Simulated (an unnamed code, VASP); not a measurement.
K2S: VASP beside the unnamed code

```
CELL_PARAMETERS angstrom
0.00000 3.70272 3.70272
3.70272 0.00000 3.70272
3.70272 3.70272 0.00000
ATOMIC_POSITIONS crystal
K 0.25000 0.25000 0.25000
K 0.75000 0.75000 0.75000
S 0.00000 0.00000 0.00000
```

Alike in both runs: task single point; functional HSE06; k mesh 4 × 4 × 4; no spin polarisation.

|  | VASP | unnamed code |
| --- | --- | --- |
| version | VASP 6.6.1 | unnamed code |
| potentials or method | VASP PAW PBE potentials, release 64 (K_sv, S) | plane waves, PAW |
| plane-wave cutoff (eV) | 400 | 420 |
| occupations | gaussian, width 0.01 eV | fixed |
| valence electrons in the cell | 24 | 24 |

The unnamed code gave:

- gap on the k mesh at the Fermi level (eV): 3.31
- pressure (GPa): 0.1

Problem. What did VASP give for the same quantities?

Solution. gap on the k mesh at the Fermi level (eV): 3.31; pressure (GPa): 0.2.

The unnamed code's warnings: stress exchange threshold loose, stress scf threshold loose.

How long it took:

- unnamed code: 70 s of wall time on 2 threads of an Arm Neoverse N1, started by `dft run input.yaml --threads 2 --pin off --max-ram 2211MiB --backend cpu --events-out ev --progress --plain --runs-dir out`.

Each run was timed once on a shared host, so it is rough. A run may also have computed things that aren't shown. The unnamed code was a development build.
